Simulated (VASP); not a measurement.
# LaSb (Fm-3m) in VASP: further runs

Runs on LaSb. Level: LDA. Tasks: single point, relaxation of cell and atoms.

Program: VASP 6.6.1. These are calculated values, not measurements. Logs are shortened: lines on timing, memory, paths and dates and some standing lists are left out, and cuts for length are marked.

### Step 1. The cell of the first run

It takes space group Fm-3m (No. 225, cubic). The conventional cell has a = 6.401 Å, b = 6.401 Å, c = 6.401 Å, α = 90.00°, β = 90.00°, γ = 90.00°. Within 4.2 Å of La (site symmetry m-3m) lie 6 Sb at 3.20 Å. Within 4.2 Å of Sb (site symmetry m-3m) lie 6 La at 3.20 Å.

### Step 2. Single point, LDA

INCAR reads:

```
PREC = Accurate
ENCUT = 500
EDIFF = 1E-6
ISMEAR = 0
SIGMA = 0.1
LREAL = F
LASPH = T
NELM = 200
ALGO = Normal
ISIF = 2
LWAVE = F
LCHARG = F
NBANDS = 15
GGA_COMPAT = F
LMAXMIX = 6
```

KPOINTS reads:

```
Automatic mesh
0
Gamma
  12 12 12
```

POSCAR reads:

```
LaSb
1.0
    0.0000000000      3.2004811006      3.2004811006
    3.2004811006      0.0000000000      3.2004811006
    3.2004811006      3.2004811006      0.0000000000
La Sb
1 1
Direct
    0.0000000000      0.0000000000      0.0000000000
    0.5000000000      0.5000000000      0.5000000000
```

Potentials or basis: VASP PAW LDA potentials, release 64 (La, Sb).

Command:

```console
$ cat potpaw_LDA.64/La/POTCAR potpaw_LDA.64/Sb/POTCAR > POTCAR
$ mpirun -np 1 vasp_std > vasp.out
```

OUTCAR:

```text
PREC = Accurate
   ENCUT = 500
   EDIFF = 1E-6
   ISMEAR = 0
   LREAL = F
   LASPH = T
   NELM = 200
   ISIF = 2

 ion  position               nearest neighbor table
   1  0.000  0.000  0.000-   2 3.20   2 3.20   2 3.20   2 3.20   2 3.20   2 3.20
   2  0.500  0.500  0.500-   1 3.20   1 3.20   1 3.20   1 3.20   1 3.20   1 3.20

  LATTYP: Found a face centered cubic cell.
 ALAT       =     6.4009622012

  Lattice vectors:

 A1 = (   0.0000000000,   3.2004811006,   3.2004811006)
 A2 = (   3.2004811006,   0.0000000000,   3.2004811006)
 A3 = (   3.2004811006,   3.2004811006,   0.0000000000)

Analysis of symmetry for initial positions (statically):
=====================================================================
 Subroutine PRICEL returns:
 Original cell was already a primitive cell.

 Routine SETGRP: Setting up the symmetry group for a
 face centered cubic supercell.

 Subroutine GETGRP returns: Found 48 space group operations
 (whereof 48 operations were pure point group operations)
 out of a pool of 48 trial point group operations.

The static configuration has the point symmetry O_h .

Analysis of symmetry for dynamics (positions and initial velocities):
=====================================================================
 Subroutine PRICEL returns:
 Original cell was already a primitive cell.

 Routine SETGRP: Setting up the symmetry group for a
 face centered cubic supercell.

 Subroutine GETGRP returns: Found 48 space group operations
 (whereof 48 operations were pure point group operations)
 out of a pool of 48 trial point group operations.

The dynamic configuration has the point symmetry O_h .

 Subroutine INISYM returns: Found 48 space group operations
 (whereof 48 operations are pure point group operations),
 and found     1 'primitive' translations

----------------------------------------------------------------------------------------

                                     Primitive cell

  volume of cell :      65.5656

  direct lattice vectors                    reciprocal lattice vectors
     0.000000000  3.200481101  3.200481101    -0.156226512  0.156226512  0.156226512
     3.200481101  0.000000000  3.200481101     0.156226512 -0.156226512  0.156226512
     3.200481101  3.200481101  0.000000000     0.156226512  0.156226512 -0.156226512

  length of vectors
     4.526163779  4.526163779  4.526163779     0.270592257  0.270592257  0.270592257

  position of ions in fractional coordinates (direct lattice)
     0.000000000  0.000000000  0.000000000
     0.500000000  0.500000000  0.500000000

  ion indices of the primitive-cell ions
   primitive index   ion index
                 1           1
                 2           2

----------------------------------------------------------------------------------------

 KPOINTS: Automatic mesh

Automatic generation of k-mesh.
 Grid dimensions read from file:
 generate k-points for:   12   12   12

 Generating k-lattice:

  Cartesian coordinates                     Fractional coordinates (reciprocal lattice)
    -0.013018876  0.013018876  0.013018876     0.083333333  0.000000000  0.000000000
     0.013018876 -0.013018876  0.013018876     0.000000000  0.083333333  0.000000000
     0.013018876  0.013018876 -0.013018876     0.000000000  0.000000000  0.083333333

  Length of vectors
     0.022549355  0.022549355  0.022549355

  Shift w.r.t. Gamma in fractional coordinates (k-lattice)
     0.000000000  0.000000000  0.000000000

 Subroutine IBZKPT returns following result:
 ===========================================

 Found     72 irreducible k-points:

 Following reciprocal coordinates:
            Coordinates               Weight
  0.000000  0.000000  0.000000      1.000000
  0.083333  0.000000  0.000000      8.000000
  0.166667  0.000000  0.000000      8.000000
  0.250000  0.000000  0.000000      8.000000
  0.333333  0.000000  0.000000      8.000000
  0.416667  0.000000  0.000000      8.000000
[... 16 lines left out ...]
  0.500000  0.166667  0.000000     24.000000
 -0.416667  0.166667  0.000000     24.000000
 [... further k-points ...]
   k-points           NKPTS =     72   k-points in BZ     NKDIM =     72   number of bands    NBANDS=     15
   number of dos      NEDOS =    301   number of ions     NIONS =      2
   total plane-waves  NPLWV =  46656
   dimension x,y,z NGX =    36 NGY =   36 NGZ =   36
   dimension x,y,z NGXF=    72 NGYF=   72 NGZF=   72
   ions per type =               1   1
   NGX,Y,Z   is equivalent  to a cutoff of  13.22, 13.22, 13.22 a.u.
   NGXF,Y,Z  is equivalent  to a cutoff of  26.45, 26.45, 26.45 a.u.
 SYSTEM =  unknown system
   PREC   = accura    normal or accurate (medium, high low for compatibility)
   ISTART =      0    job   : 0-new  1-cont  2-samecut
   ICHARG =      2    charge: 1-file 2-atom 10-const
   ISPIN  =      1    spin polarized calculation?
   LNONCOLLINEAR =      F non collinear calculations
   LSORBIT =      F    spin-orbit coupling
   LASPH  =      T    aspherical Exc in radial PAW
   ENCUT  =  500.0 eV  36.75 Ry    6.06 a.u.   8.25  8.25  8.25*2*pi/ulx,y,z
   NELM   =    200;   NELMIN=  2; NELMDL= -5     # of ELM steps
   EDIFF  = 0.1E-05   stopping-criterion for ELM
   LREAL  =      F    real-space projection
   EDIFFG = 0.1E-04   stopping-criterion for IOM
   NSW    =      0    number of steps for IOM
   IBRION =     -1    ionic relax: 0-MD 1-quasi-New 2-CG
   NFREE  =      0    steps in history (QN), initial steepest desc. (CG)
   ISIF   =      2    stress and relaxation
   ISYM   =      2    0-nonsym 1-usesym 2-fastsym
   POTIM  = 0.5000    time-step for ionic-motion
   TEBEG  =    0.0;   TEEND  =   0.0 temperature during run
   PSTRESS=    0.0 pullay stress
   NELECT =      16.0000    total number of electrons
   NUPDOWN=      -1.0000    fix difference up-down
   EMIN   =  10.00;   EMAX   =-10.00  energy-range for DOS
   EFERMI =   0.00;   METHOD = LEGACY
   ISMEAR =     0;   SIGMA  =   0.10  broadening in eV -4-tet -1-fermi 0-gaus
   EFERMI_NEDOS =   21; number of points for ismear=-14 and -15
   IALGO  =     38    algorithm
   IMIX   =      4    mixing-type and parameters
     AMIX     =   0.40;   BMIX     =  1.00
     AMIX_MAG =   1.60;   BMIX_MAG =  1.00
  volume/ion in A,a.u.               =      32.78       221.23
  Fermi-wavevector in a.u.,A,eV,Ry     =   1.023033  1.933252 14.239805  1.046596
  Thomas-Fermi vector in A             =   2.156744
   LORBIT       =      0    0 simple, 1 ext, 2 COOP (PROOUT), +10 PAW based schemes
   GGA     = CA    functional components
   LHFCALC =     F    Hartree Fock is set to
   AEXX    =    0.0000 exact exchange contribution
   IVDW    =     0    specifies the selected vdW correction
   LEPSILON=     F    determine dielectric tensor
   LRPA    =     F    only Hartree local field effects (RPA)
 non-spin polarized calculation
 Gauss-broadening in eV      SIGMA  =   0.10
  energy-cutoff  :      500.00
  volume of cell :       65.57
 maximum number of plane-waves:      1687
 NGX is ok and might be reduce to    36

 number of electron      16.0000000 magnetization

 Free energy of the ion-electron system (eV)
  ---------------------------------------------------
  ext. energy  EPLUGINS =         0.00000000
  ---------------------------------------------------
  free energy    TOTEN  =       -12.91108090 eV

  energy without entropy =      -12.90995445  energy(sigma->0) =      -12.91051767

 E-fermi :   6.9337     XC(G=0):  -9.7815

 val. band max:        6.8857168023   @ k =   0.0833   0.0000   0.0000
 cond. band min:       6.9731523030   @ k =   0.0833   0.0833   0.0000
 fundamental gap:      0.0874355007
 Fermi energy:         6.9336678475

 k-point     1 :       0.0000    0.0000    0.0000
  band No.  band energies     occupation
      1     -25.3274      2.00000
      2      -8.9950      2.00000
      3      -8.9950      2.00000
      4      -8.9950      2.00000
      5      -2.1366      2.00000
      6       7.1441      0.00292
      7       7.1441      0.00292
      8       7.1441      0.00292
      9       8.1766      0.00000
     10       8.1766      0.00000
     11       8.1766      0.00000
     12       8.8541      0.00000
     13       8.9778      0.00000
     14       8.9778      0.00000
     15       9.2697      0.00000

 k-point     2 :       0.0833    0.0000    0.0000
  band No.  band energies     occupation
      1     -25.3259      2.00000
      2      -9.0257      2.00000
      3      -8.9959      2.00000
      4      -8.9959      2.00000
      5      -2.0525      2.00000
      6       6.7315      1.99576
      7       6.8857      1.50231
      8       6.8857      1.50231
      9       8.2145      0.00000
     10       8.2672      0.00000
     11       8.2672      0.00000
     12       8.9384      0.00000
     13       9.0488      0.00000
     14       9.0488      0.00000
     15       9.2723      0.00000

 k-point     3 :       0.1667    0.0000    0.0000
  band No.  band energies     occupation
      1     -25.3216      2.00000
      2      -9.1076      2.00000
      3      -8.9985      2.00000
      4      -8.9985      2.00000
      5      -1.8172      2.00000
      6       5.9113      2.00000
      7       6.3875      2.00000
      8       6.3875      2.00000
      9       8.2471      0.00000
     10       8.4700      0.00000
     11       8.4700      0.00000
     12       9.0741      0.00000
     13       9.1197      0.00000
     14       9.1197      0.00000
     15       9.2728      0.00000

 k-point     4 :       0.2500    0.0000    0.0000
  band No.  band energies     occupation
      1     -25.3157      2.00000
      2      -9.2146      2.00000
      3      -9.0020      2.00000
      4      -9.0020      2.00000
      5      -1.4774      2.00000
      6       5.0539      2.00000
      7       5.9076      2.00000
      8       5.9076      2.00000
      9       8.3272      0.00000
     10       8.7064      0.00000
     11       8.7064      0.00000
     12       9.1517      0.00000
     13       9.1517      0.00000
     14       9.1645      0.00000
     15       9.2759      0.00000
[... 307 lines left out ...]
 k-point    22 :       0.4167    0.1667    0.0000
  band No.  band energies     occupation
      1     -25.3047      2.00000
      2      -9.3142      2.00000
      3      -9.0490      2.00000
      4      -9.0426      2.00000
      5      -1.0961      2.00000
      6       4.3086      2.00000
      7       5.4925      2.00000
      8       5.7892      2.00000
      9       8.1146      0.00000
     10       8.9668      0.00000
     11       9.0017      0.00000
     12       9.1348      0.00000
     13       9.1501      0.00000
     14       9.2179      0.00000
     15       9.2861      0.00000

 k-point    23 :       0.5000    0.1667    0.0000
  band No.  band energies     occupation
      1     -25.3016      2.00000
      2      -9.3582      2.00000
      3      -9.0654      2.00000
      4      -9.0356      2.00000
      5      -0.9177      2.00000
      6       4.0718      2.00000
      7       5.3427      2.00000
      8       5.5166      2.00000
      9       8.4630      0.00000
     10       8.9505      0.00000
     11       8.9938      0.00000
     12       9.1497      0.00000
     13       9.1578      0.00000
     14       9.2312      0.00000
     15       9.2728      0.00000

 k-point    24 :      -0.4167    0.1667    0.0000
  band No.  band energies     occupation
      1     -25.3013      2.00000
      2      -9.3639      2.00000
      3      -9.0798      2.00000
      4      -9.0236      2.00000
      5      -0.8616      2.00000
      6       3.9744      2.00000
      7       5.3632      2.00000
      8       5.3908      2.00000
      9       8.7157      0.00000
     10       8.8966      0.00000
     11       8.9522      0.00000
     12       9.1423      0.00000
     13       9.1722      0.00000
     14       9.2332      0.00000
     15       9.2646      0.00000

 [... further k-points ...]
[... 5 lines left out ...]
  --------------------------------------------------------------------------------------
  -------------------------------------------------------------------------------------
  Total        0.0217205      0.0217205      0.0217205     -0.0000000      0.0000000     -0.0000000
  in kB        0.5307671      0.5307671      0.5307671     -0.0000000      0.0000000     -0.0000000
  external PRESSURE =       0.5307671 kB  Pullay stress =       0.0000000 kB

 VOLUME and BASIS-vectors are now :
 -----------------------------------------------------------------------------
  energy-cutoff  :      500.00
  volume of cell :       65.57
      direct lattice vectors                 reciprocal lattice vectors
     0.000000000  3.200481101  3.200481101    -0.156226512  0.156226512  0.156226512
     3.200481101  0.000000000  3.200481101     0.156226512 -0.156226512  0.156226512
     3.200481101  3.200481101  0.000000000     0.156226512  0.156226512 -0.156226512

 POSITION                                       TOTAL-FORCE (eV/Angst)
 -----------------------------------------------------------------------------------
      0.00000      0.00000      0.00000         0.000000     -0.000000      0.000000
      3.20048      3.20048      3.20048        -0.000000      0.000000     -0.000000
 -----------------------------------------------------------------------------------
    total drift:                                0.000000      0.000000      0.000000

  FREE ENERGIE OF THE ION-ELECTRON SYSTEM (eV)
  ---------------------------------------------------
  free  energy   TOTEN  =       -12.9110808959 eV

  energy  without entropy=      -12.9099544457  energy(sigma->0) =      -12.91051767
```

It took 2 min on 1 thread of Intel Xeon (Emerald Rapids), shared host; peak memory 0.24 GiB.

Results:

```
Free energy            : -12.9111 eV
Pressure               : 0.1 GPa
Band gap on the k mesh : zero (bands 8 and 9 overlap by 0.48 eV)
```

Levels at points of the mesh, in eV from the Fermi level:
```
           k point  band 6  band 7  band 8  band 9  band 10  band 11
(0.00, 0.00, 0.00)    0.21    0.21    0.21    1.24     1.24     1.24
(0.50, 0.00, 0.00)   -3.34   -1.71   -1.71    1.81     2.04     2.04
(0.50, 0.50, 0.00)   -1.44   -0.36   -0.24   -0.24     2.11     2.14
```

Caveat: semilocal functionals underestimate gaps, and a narrow one can read as zero; spin-orbit coupling is left out, which moves the levels of the heavy elements.

(Continued in part 2 of 2.)

The gap in the log of VASP goes by the Fermi energy; the results here count the filled bands.